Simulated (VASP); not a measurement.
# InBi (F-43m) in VASP: single point with LDA

Aim: the single point of InBi with LDA.

Everything below comes from runs of VASP 6.6.1. Logs are shortened: lines on timing, memory, paths and dates and some standing lists are left out, and cuts for length are marked.

### Step 1. The cell of the first run

Symmetry: F-43m, No. 216, cubic system. The conventional cell has a = 6.767 Å, b = 6.767 Å, c = 6.767 Å, α = 90.00°, β = 90.00°, γ = 90.00°. Within 3.9 Å of In (site symmetry -43m) lie 4 Bi at 2.93 Å. Bi (site symmetry -43m) has 4 In at 2.93 Å within 3.9 Å.

### Step 2. Single point, LDA

INCAR reads:

```
SYSTEM = InBi
PREC     = Accurate       ! precision mode
ENCUT    = 500            ! plane-wave cutoff, eV
EDIFF    = 1E-6           ! SCF threshold, eV
ISMEAR   = -1             ! smearing method
SIGMA    = 0.02           ! smearing width, eV
LREAL    = .FALSE.        ! projectors in reciprocal space
LASPH    = .TRUE.         ! aspherical terms in the spheres
NELM     = 120            ! most SCF steps
ALGO     = Normal         ! electronic algorithm
ISIF     = 2              ! what is computed and relaxed
LWAVE    = .FALSE.        ! write WAVECAR
LCHARG   = .TRUE.         ! write CHGCAR
LELF     = .TRUE.         ! ELF
LVHAR    = .TRUE.       
NBANDS   = 21             ! bands
GGA_COMPAT= .FALSE.
```

KPOINTS reads:

```
regular mesh
0
G
  4 4 4
  0 0 0
```

POSCAR reads:

```
InBi
1.0
    0.0000000000      3.3835380000      3.3835380000
    3.3835380000      0.0000000000      3.3835380000
    3.3835380000      3.3835380000      0.0000000000
In Bi
1 1
Direct
    0.0000000000      0.0000000000      0.0000000000
    0.2500000000      0.2500000000      0.2500000000
```

Potentials or basis: VASP PAW LDA potentials, release 64 (In_d, Bi_d).

Launch:

```console
> cat potpaw_LDA.64/In_d/POTCAR potpaw_LDA.64/Bi_d/POTCAR > POTCAR
> mpirun -np 1 vasp_std > vasp.out
```

OUTCAR:

```text
SYSTEM = InBi
   PREC = Accurate
   ENCUT = 500
   EDIFF = 1E-6
   ISMEAR = -1
   LREAL = .FALSE.
   LASPH = .TRUE.
   NELM = 120
   ISIF = 2

 ion  position               nearest neighbor table
   1  0.000  0.000  0.000-   2 2.93   2 2.93   2 2.93   2 2.93
   2  0.250  0.250  0.250-   1 2.93   1 2.93   1 2.93   1 2.93

  LATTYP: Found a face centered cubic cell.
 ALAT       =     6.7670760000

  Lattice vectors:

 A1 = (   0.0000000000,   3.3835380000,   3.3835380000)
 A2 = (   3.3835380000,   0.0000000000,   3.3835380000)
 A3 = (   3.3835380000,   3.3835380000,   0.0000000000)

Analysis of symmetry for initial positions (statically):
=====================================================================
 Subroutine PRICEL returns:
 Original cell was already a primitive cell.

 Routine SETGRP: Setting up the symmetry group for a
 face centered cubic supercell.

 Subroutine GETGRP returns: Found 24 space group operations
 (whereof 24 operations were pure point group operations)
 out of a pool of 48 trial point group operations.

The static configuration has the point symmetry T_d .

Analysis of symmetry for dynamics (positions and initial velocities):
=====================================================================
 Subroutine PRICEL returns:
 Original cell was already a primitive cell.

 Routine SETGRP: Setting up the symmetry group for a
 face centered cubic supercell.

 Subroutine GETGRP returns: Found 24 space group operations
 (whereof 24 operations were pure point group operations)
 out of a pool of 48 trial point group operations.

The dynamic configuration has the point symmetry T_d .

 Subroutine INISYM returns: Found 24 space group operations
 (whereof 24 operations are pure point group operations),
 and found     1 'primitive' translations

----------------------------------------------------------------------------------------

                                     Primitive cell

  volume of cell :      77.4717

  direct lattice vectors                    reciprocal lattice vectors
     0.000000000  3.383538000  3.383538000    -0.147774312  0.147774312  0.147774312
     3.383538000  0.000000000  3.383538000     0.147774312 -0.147774312  0.147774312
     3.383538000  3.383538000  0.000000000     0.147774312  0.147774312 -0.147774312

  length of vectors
     4.785045328  4.785045328  4.785045328     0.255952616  0.255952616  0.255952616

  position of ions in fractional coordinates (direct lattice)
     0.000000000  0.000000000  0.000000000
     0.250000000  0.250000000  0.250000000
[... 57 lines left out ...]
   LASPH  =      T    aspherical Exc in radial PAW
   ENCUT  =  500.0 eV  36.75 Ry    6.06 a.u.   8.72  8.72  8.72*2*pi/ulx,y,z
   NELM   =    120;   NELMIN=  2; NELMDL= -5     # of ELM steps
   EDIFF  = 0.1E-05   stopping-criterion for ELM
   LREAL  =      F    real-space projection
   EDIFFG = 0.1E-04   stopping-criterion for IOM
   NSW    =      0    number of steps for IOM
   IBRION =     -1    ionic relax: 0-MD 1-quasi-New 2-CG
   NFREE  =      0    steps in history (QN), initial steepest desc. (CG)
   ISIF   =      2    stress and relaxation
   ISYM   =      2    0-nonsym 1-usesym 2-fastsym
   POTIM  = 0.5000    time-step for ionic-motion
   TEBEG  =    0.0;   TEEND  =   0.0 temperature during run
   PSTRESS=    0.0 pullay stress
   NELECT =      28.0000    total number of electrons
   NUPDOWN=      -1.0000    fix difference up-down
   EMIN   =  10.00;   EMAX   =-10.00  energy-range for DOS
   EFERMI =   0.00;   METHOD = LEGACY
   ISMEAR =    -1;   SIGMA  =   0.02  broadening in eV -4-tet -1-fermi 0-gaus
   EFERMI_NEDOS =   21; number of points for ismear=-14 and -15
   IALGO  =     38    algorithm
   IMIX   =      4    mixing-type and parameters
     AMIX     =   0.40;   BMIX     =  1.00
     AMIX_MAG =   1.60;   BMIX_MAG =  1.00
  volume/ion in A,a.u.               =      38.74       261.40
  Fermi-wavevector in a.u.,A,eV,Ry     =   1.166129  2.203664 18.501963  1.359856
  Thomas-Fermi vector in A             =   2.302646
   LORBIT       =      0    0 simple, 1 ext, 2 COOP (PROOUT), +10 PAW based schemes
   GGA     = CA    functional components
   LHFCALC =     F    Hartree Fock is set to
   AEXX    =    0.0000 exact exchange contribution
   IVDW    =     0    specifies the selected vdW correction
   LEPSILON=     F    determine dielectric tensor
   LRPA    =     F    only Hartree local field effects (RPA)
 non-spin polarized calculation
  energy-cutoff  :      500.00
  volume of cell :       77.47
 maximum number of plane-waves:      1989
 NGX is ok and might be reduce to    36

 number of electron      27.9999996 magnetization

 Free energy of the ion-electron system (eV)
  ---------------------------------------------------
  ext. energy  EPLUGINS =         0.00000000
  ---------------------------------------------------
  free energy    TOTEN  =        -7.52104537 eV

  energy without entropy =       -7.51931236  energy(sigma->0) =       -7.52017886

 E-fermi :   4.0030     XC(G=0):  -8.7849

 val. band max:        4.0030128541   @ k =   0.5000   0.0000   0.0000
 cond. band min:       4.2751418904   @ k =   0.0000   0.0000   0.0000
 fundamental gap:      0.2721290362
 Fermi energy:         4.0030129877

 k-point     1 :       0.0000    0.0000    0.0000
  band No.  band energies     occupation
      1     -18.1469      2.00000
      2     -18.1469      2.00000
      3     -18.1469      2.00000
      4     -18.1195      2.00000
      5     -18.1195      2.00000
      6     -10.3284      2.00000
[... 181 lines left out ...]
     20      13.5867      0.00000
     21      13.9842      0.00000

------------------------ aborting loop because EDIFF is reached ----------------------------------------

  FORCE on cell =-STRESS in cart. coord.  units (eV):
  Direction    XX          YY          ZZ          XY          YZ          ZX
  --------------------------------------------------------------------------------------
  -------------------------------------------------------------------------------------
  Total       -0.6796657     -0.6796657     -0.6796657      0.0000000     -0.0000000     -0.0000000
  in kB      -14.0560321    -14.0560321    -14.0560321      0.0000000     -0.0000000     -0.0000000
  external PRESSURE =     -14.0560321 kB  Pullay stress =       0.0000000 kB

 VOLUME and BASIS-vectors are now :
 -----------------------------------------------------------------------------
  energy-cutoff  :      500.00
  volume of cell :       77.47
      direct lattice vectors                 reciprocal lattice vectors
     0.000000000  3.383538000  3.383538000    -0.147774312  0.147774312  0.147774312
     3.383538000  0.000000000  3.383538000     0.147774312 -0.147774312  0.147774312
     3.383538000  3.383538000  0.000000000     0.147774312  0.147774312 -0.147774312

 POSITION                                       TOTAL-FORCE (eV/Angst)
 -----------------------------------------------------------------------------------
      0.00000      0.00000      0.00000        -0.000000     -0.000000      0.000000
      1.69177      1.69177      1.69177         0.000000      0.000000     -0.000000
 -----------------------------------------------------------------------------------
    total drift:                                0.000000      0.000000      0.000000

  FREE ENERGIE OF THE ION-ELECTRON SYSTEM (eV)
  ---------------------------------------------------
  free  energy   TOTEN  =        -7.5210453671 eV

  energy  without entropy=       -7.5193123600  energy(sigma->0) =       -7.52017886
```

stdout:

```text
POSCAR found type information on POSCAR InBi
 POSCAR found :  2 types and       2 ions
 scaLAPACK will be used
 LDA part: xc-table for (Slater(with rela. corr.)+CA(PZ))
 , standard interpolation
 POSCAR, INCAR and KPOINTS ok, starting setup
 FFT: planning ... GRIDC
 FFT: planning ... GRID_SOFT
 FFT: planning ... GRID
 WAVECAR not read
 entering main loop
```

It used 14 s of CPU time on 1 thread of Intel Xeon 8481C (shared host).

What came out:

```
Free energy            : -7.5210 eV
Pressure               : -1.4 GPa
Band gap on the k mesh : zero (bands 14 and 15 overlap by 0.27 eV)
```

Caveat: the k points lie up to 0.40 Å⁻¹ apart; spin-orbit coupling is left out, which moves the levels of the heavy elements.

The gap in the log of VASP goes by the Fermi energy; the results here count the filled bands.